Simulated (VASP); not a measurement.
# V (Im-3m) in VASP: relaxation of cell and atoms with r2SCAN

Aim: the relaxation of cell and atoms of V with r2SCAN.

Everything below comes from runs of VASP 6.6.1. Logs are shortened: lines on timing, memory, paths and dates and some standing lists are left out, and cuts for length are marked.

### 1 The cell of the first run

It takes space group Im-3m (No. 229, cubic). The conventional cell has a = 3.029 Å, b = 3.029 Å, c = 3.029 Å, α = 90.00°, β = 90.00°, γ = 90.00°. Within 3.5 Å of V (site symmetry m-3m) lie 14 V at 2.62 to 3.03 Å.

### 2 Relaxation of cell and atoms, r2SCAN, collinear spin, ferromagnetic start

Contents of POSCAR:

```
V
1.0
   -1.5143500000      1.5143500000      1.5143500000
    1.5143500000     -1.5143500000      1.5143500000
    1.5143500000      1.5143500000     -1.5143500000
V
1
Direct
    0.0000000000      0.0000000000      0.0000000000
```

Contents of INCAR.step1:

```
SYSTEM = V
PREC = Accurate ; ENCUT = 550
ISMEAR = 1 ; SIGMA = 0.02
LREAL = .False. ; LASPH = .True.
NELM = 200 ; ISPIN = 2
MAGMOM = 1.5 ; LMAXMIX = 4
GGA = PE ; ALGO = Normal
EDIFF = 1E-5 ; LWAVE = .True.
LCHARG = .False. ; GGA_COMPAT = .False.
IBRION = 2 ; ISIF = 3
EDIFFG = -0.005 ; NELMIN = 4
NSW = 100
```

Contents of INCAR.step2:

```
SYSTEM = V
PREC = Accurate ; ENCUT = 550
EDIFF = 1E-7 ; ISMEAR = 1
SIGMA = 0.02 ; LREAL = .False.
LASPH = .True. ; NELM = 200
ALGO = Normal ; ISIF = 3
LWAVE = .False. ; LCHARG = .False.
ISPIN = 2 ; MAGMOM = 1.5
LORBIT = 11 ; LMAXMIX = 4
METAGGA = R2SCAN ; LMIXTAU = .True.
IBRION = 2 ; NSW = 80
EDIFFG = -0.03 ; ISTART = 1
GGA_COMPAT = .False. ; NELMIN = 4
```

Contents of KPOINTS:

```
regular mesh
0
Gamma
  8 8 8
  0 0 0
```

Potentials or basis: VASP PAW PBE potentials, release 64 (V_sv).

Run with:

```sh
cat potpaw_PBE.64/V_sv/POTCAR > POTCAR
cp INCAR.step1 INCAR
mpirun -np 1 vasp_std > vasp.out
cp INCAR.step2 INCAR
mpirun -np 1 vasp_std > vasp.out
```

OUTCAR:

```text
SYSTEM = V
   PREC = Accurate
   ENCUT = 550
   EDIFF = 1E-7
   ISMEAR = 1
   LREAL = .False.
   LASPH = .True.
   NELM = 200
   ISIF = 3
   ISPIN = 2
   LORBIT = 11
   METAGGA = R2SCAN
   IBRION = 2
   NSW = 80
   EDIFFG = -0.03
   ISTART = 1
   NELMIN = 4

 ion  position               nearest neighbor table
   1  0.000  0.000  0.000-

  LATTYP: Found a body centered cubic cell.
 ALAT       =     3.0287000000

  Lattice vectors:

 A1 = (  -1.5143500000,   1.5143500000,   1.5143500000)
 A2 = (   1.5143500000,  -1.5143500000,   1.5143500000)
 A3 = (   1.5143500000,   1.5143500000,  -1.5143500000)

Analysis of symmetry for initial positions (statically):
=====================================================================
 Subroutine PRICEL returns:
 Original cell was already a primitive cell.

 Routine SETGRP: Setting up the symmetry group for a
 body centered cubic supercell.

 Subroutine GETGRP returns: Found 48 space group operations
 (whereof 48 operations were pure point group operations)
 out of a pool of 48 trial point group operations.

The static configuration has the point symmetry O_h .

Analysis of symmetry for dynamics (positions and initial velocities):
=====================================================================
 Subroutine PRICEL returns:
 Original cell was already a primitive cell.

 Routine SETGRP: Setting up the symmetry group for a
 body centered cubic supercell.

 Subroutine GETGRP returns: Found 48 space group operations
 (whereof 48 operations were pure point group operations)
 out of a pool of 48 trial point group operations.

The dynamic configuration has the point symmetry O_h .

Analysis of structural, dynamic, and magnetic symmetry:
=====================================================================
 Subroutine PRICEL returns:
 Original cell was already a primitive cell.

 Routine SETGRP: Setting up the symmetry group for a
 body centered cubic supercell.

 Subroutine GETGRP returns: Found 48 space group operations
 (whereof 48 operations were pure point group operations)
 out of a pool of 48 trial point group operations.

The overall configuration has the point symmetry O_h .

 Subroutine INISYM returns: Found 48 space group operations
 (whereof 48 operations are pure point group operations),
 and found     1 'primitive' translations

----------------------------------------------------------------------------------------

                                     Primitive cell

  volume of cell :      13.8912

  direct lattice vectors                    reciprocal lattice vectors
    -1.514350000  1.514350000  1.514350000     0.000000000  0.330174662  0.330174662
     1.514350000 -1.514350000  1.514350000     0.330174662  0.000000000  0.330174662
     1.514350000  1.514350000 -1.514350000     0.330174662  0.330174662  0.000000000

  length of vectors
     2.622931140  2.622931140  2.622931140     0.466937486  0.466937486  0.466937486

  position of ions in fractional coordinates (direct lattice)
     0.000000000  0.000000000  0.000000000

  ion indices of the primitive-cell ions
   primitive index   ion index
                 1           1

----------------------------------------------------------------------------------------

 KPOINTS: regular mesh

Automatic generation of k-mesh.
 Grid dimensions read from file:
 generate k-points for:    8    8    8

 Generating k-lattice:

  Cartesian coordinates                     Fractional coordinates (reciprocal lattice)
     0.000000000  0.041271833  0.041271833     0.125000000  0.000000000  0.000000000
     0.041271833  0.000000000  0.041271833     0.000000000  0.125000000  0.000000000
     0.041271833  0.041271833  0.000000000     0.000000000  0.000000000  0.125000000

  Length of vectors
     0.058367186  0.058367186  0.058367186

  Shift w.r.t. Gamma in fractional coordinates (k-lattice)
     0.000000000  0.000000000  0.000000000

 Subroutine IBZKPT returns following result:
 ===========================================

 Found     29 irreducible k-points:

 Following reciprocal coordinates:
            Coordinates               Weight
  0.000000  0.000000  0.000000      1.000000
  0.125000  0.000000  0.000000     12.000000
  0.250000  0.000000  0.000000     12.000000
  0.375000  0.000000  0.000000     12.000000
  0.500000  0.000000  0.000000      6.000000
  0.125000  0.125000  0.000000     24.000000
[... 16 lines left out ...]
 -0.250000  0.250000  0.250000      6.000000
 -0.375000  0.375000  0.250000     24.000000
 [... further k-points ...]
   k-points           NKPTS =     29   k-points in BZ     NKDIM =     29   number of bands    NBANDS=     11
   number of dos      NEDOS =    301   number of ions     NIONS =      1
   total plane-waves  NPLWV =   8000
   dimension x,y,z NGX =    20 NGY =   20 NGZ =   20
   dimension x,y,z NGXF=    40 NGYF=   40 NGZF=   40
   ions per type =               1
   NGX,Y,Z   is equivalent  to a cutoff of  12.68, 12.68, 12.68 a.u.
   NGXF,Y,Z  is equivalent  to a cutoff of  25.35, 25.35, 25.35 a.u.
 SYSTEM =  V
   PREC   = accura    normal or accurate (medium, high low for compatibility)
   ISTART =      1    job   : 0-new  1-cont  2-samecut
   ICHARG =      0    charge: 1-file 2-atom 10-const
   ISPIN  =      2    spin polarized calculation?
   LNONCOLLINEAR =      F non collinear calculations
   LSORBIT =      F    spin-orbit coupling
   LASPH  =      T    aspherical Exc in radial PAW
   ENCUT  =  550.0 eV  40.42 Ry    6.36 a.u.   5.02  5.02  5.02*2*pi/ulx,y,z
   NELM   =    200;   NELMIN=  4; NELMDL=  0     # of ELM steps
   EDIFF  = 0.1E-06   stopping-criterion for ELM
   LREAL  =      F    real-space projection
   EDIFFG = -.3E-01   stopping-criterion for IOM
   NSW    =     80    number of steps for IOM
   IBRION =      2    ionic relax: 0-MD 1-quasi-New 2-CG
   NFREE  =      1    steps in history (QN), initial steepest desc. (CG)
   ISIF   =      3    stress and relaxation
   ISYM   =      2    0-nonsym 1-usesym 2-fastsym
   POTIM  = 0.5000    time-step for ionic-motion
   TEBEG  =    0.0;   TEEND  =   0.0 temperature during run
   PSTRESS=    0.0 pullay stress
   NELECT =      13.0000    total number of electrons
   NUPDOWN=      -1.0000    fix difference up-down
   EMIN   =  10.00;   EMAX   =-10.00  energy-range for DOS
   EFERMI =   0.00;   METHOD = LEGACY
   ISMEAR =     1;   SIGMA  =   0.02  broadening in eV -4-tet -1-fermi 0-gaus
   EFERMI_NEDOS =   21; number of points for ismear=-14 and -15
   IALGO  =     38    algorithm
   IMIX   =      4    mixing-type and parameters
     AMIX     =   0.40;   BMIX     =  1.00
     AMIX_MAG =   1.60;   BMIX_MAG =  1.00
  volume/ion in A,a.u.               =      13.89        93.74
  Fermi-wavevector in a.u.,A,eV,Ry     =   1.601313  3.026044 34.888125  2.564205
  Thomas-Fermi vector in A             =   2.698311
   LORBIT       =     11    0 simple, 1 ext, 2 COOP (PROOUT), +10 PAW based schemes
   METAGGA = R2SCAN    functional components
   LHFCALC =     F    Hartree Fock is set to
   AEXX    =    0.0000 exact exchange contribution
   IVDW    =     0    specifies the selected vdW correction
   LEPSILON=     F    determine dielectric tensor
   LRPA    =     F    only Hartree local field effects (RPA)
 conjugate gradient relaxation of ions
 spin polarized calculation
 Methfessel and Paxton  Order N= 1 SIGMA  =   0.02
  energy-cutoff  :      550.00
  volume of cell :       13.89
 maximum number of plane-waves:       420
   NGX =  9   NGY =  9   NGZ =  9

--------------------------------------- Ionic step        1  -------------------------------------------

 number of electron      12.9999997 magnetization      -0.0749001

 Free energy of the ion-electron system (eV)
  ---------------------------------------------------
  ext. energy  EPLUGINS =         0.00000000
  ---------------------------------------------------
  free energy    TOTEN  =       -14.11691168 eV

  energy without entropy =      -14.11707366  energy(sigma->0) =      -14.11696567

------------------------ aborting loop because EDIFF is reached ----------------------------------------

  FORCE on cell =-STRESS in cart. coord.  units (eV):
  Direction    XX          YY          ZZ          XY          YZ          ZX
  --------------------------------------------------------------------------------------
  -------------------------------------------------------------------------------------
  Total       -0.7242411     -0.7242411     -0.7242411      0.0000000     -0.0000000      0.0000000
  in kB      -83.5324011    -83.5324011    -83.5324011      0.0000000     -0.0000000      0.0000000
  external PRESSURE =     -83.5324011 kB  Pullay stress =       0.0000000 kB
[... 20 lines left out ...]
  energy  without entropy=      -14.1170736615  energy(sigma->0) =      -14.11696567

--------------------------------------- Ionic step        2  -------------------------------------------

 number of electron      13.0000010 magnetization       0.0769716

 E-fermi :  10.6585     XC(G=0): -14.5232

 val. band max:       10.6478105355   @ k =  -0.2500   0.2500   0.1250
 cond. band min:      10.6961468428   @ k =   0.5000   0.5000   0.1250
 fundamental gap:      0.0483363073
 Fermi energy:        10.6585041345

 spin component 1

 k-point     1 :       0.0000    0.0000    0.0000
  band No.  band energies     occupation
      1     -55.5523      1.00000
      2     -27.5648      1.00000
      3     -27.5648      1.00000
      4     -27.5648      1.00000
      5       3.4233      1.00000
      6      11.1236      0.00000
      7      11.1236      0.00000
      8      11.1236      0.00000
      9      13.5725      0.00000
     10      13.5725      0.00000
     11      32.4606      0.00000
[... 694 lines left out ...]
  energy  without entropy=      -14.1105175896  energy(sigma->0) =      -14.11048846

--------------------------------------- Ionic step        3  -------------------------------------------

 number of electron      12.9999993 magnetization       0.1651315

 Free energy of the ion-electron system (eV)
  ---------------------------------------------------
  ext. energy  EPLUGINS =         0.00000000
  ---------------------------------------------------
  free energy    TOTEN  =       -14.13680763 eV

  energy without entropy =      -14.13696612  energy(sigma->0) =      -14.13686046

 E-fermi :   9.9495     XC(G=0): -14.1724

 val. band max:        9.9331401886   @ k =   0.1250   0.1250   0.0000
 cond. band min:       9.9735042085   @ k =   0.5000   0.5000   0.1250
 fundamental gap:      0.0403640199
 Fermi energy:         9.9494589999

 spin component 1

 k-point     1 :       0.0000    0.0000    0.0000
  band No.  band energies     occupation
      1     -56.4069      1.00000
      2     -28.5277      1.00000
      3     -28.5277      1.00000
      4     -28.5277      1.00000
      5       2.7256      1.00000
      6      10.3338     -0.00000
      7      10.3338     -0.00000
      8      10.3338     -0.00000
      9      12.6192      0.00000
     10      12.6192      0.00000
     11      31.2296      0.00000
[... 690 lines left out ...]
  FREE ENERGIE OF THE ION-ELECTRON SYSTEM (eV)
  ---------------------------------------------------
  free  energy   TOTEN  =       -14.1368076317 eV

  energy  without entropy=      -14.1369661188  energy(sigma->0) =      -14.13686046

 reached required accuracy - stopping structural energy minimisation

 total charge

# of ion       s       p       d       tot
------------------------------------------
    1        2.344   6.231   3.091  11.667

 magnetization (x)

# of ion       s       p       d       tot
------------------------------------------
    1        0.001   0.014   0.118   0.132
```

Run time: 2.7 min. Hardware: 1 thread of Intel Xeon 8481C, shared host; peak memory 0.14 GiB.

Results:

- Free energy: -14.1368 eV
- Relaxed volume: 13.22 Å³/atom
- Relaxed cell: a = 2.580 Å, b = 2.580 Å, c = 2.580 Å, α = 109.47°, β = 109.47°, γ = 109.47°
- Space group after relaxing (to 0.1 Å): Im-3m (No. 229)
- Energy gained by relaxing: 19.9 meV/atom
- Ionic steps: 3
- Pressure after relaxing: -0.1 GPa
- Net moment: 0.17 μB per cell
- Site moments: V +0.13 μB
- Valence electrons inside the program's atomic spheres: V 11.67

Step by step:
```csv
step,energy change (eV),largest force (eV/Å),pressure (GPa),volume (Å³)
1,0.0000,0.0000,-8.35,13.89
2,0.0064,0.0000,11.50,12.49
3,-0.0199,0.0000,-0.08,13.22
```

Final structure:
```cif
data_structure
_symmetry_space_group_name_H-M 'P 1'
_symmetry_Int_Tables_number 1
_cell_length_a 2.5799
_cell_length_b 2.5799
_cell_length_c 2.5799
_cell_angle_alpha 109.471
_cell_angle_beta 109.471
_cell_angle_gamma 109.471
_cell_volume 13.22
loop_
_atom_site_label
_atom_site_type_symbol
_atom_site_fract_x
_atom_site_fract_y
_atom_site_fract_z
_atom_site_occupancy
V1 V 0.00000 0.00000 0.00000 1
```

Levels at points of the mesh, in eV from the Fermi level:
Spin up:
| k point | band 4 | band 5 | band 6 | band 7 | band 8 | band 9 | band 10 | band 11 |
| --- | --- | --- | --- | --- | --- | --- | --- | --- |
| (0.00, 0.00, 0.00) | -38.48 | -7.22 | 0.38 | 0.38 | 0.38 | 2.67 | 2.67 | 21.28 |
| (0.50, 0.00, 0.00) | -38.49 | -3.51 | -1.29 | 1.47 | 2.63 | 3.06 | 4.31 | 10.76 |
| (0.50, 0.50, 0.50) | -39.15 | -3.28 | -3.28 | 3.89 | 3.89 | 3.89 | 10.70 | 10.70 |
Spin down:
| k point | band 3 | band 4 | band 5 | band 6 | band 7 | band 8 | band 9 | band 10 |
| --- | --- | --- | --- | --- | --- | --- | --- | --- |
| (0.00, 0.00, 0.00) | -38.33 | -38.33 | -7.07 | 0.56 | 0.56 | 0.56 | 2.78 | 2.78 |
| (0.50, 0.00, 0.00) | -38.63 | -38.34 | -3.36 | -1.12 | 1.61 | 2.76 | 3.17 | 4.48 |
| (0.50, 0.50, 0.50) | -39.00 | -39.00 | -3.16 | -3.16 | 4.07 | 4.07 | 4.07 | 10.86 |

Caveat: the k points lie up to 0.37 Å⁻¹ apart in the final cell; a moment this small can come from the mesh or the smearing; the PAW data sets were made with another functional, which shifts forces and pressure a little.
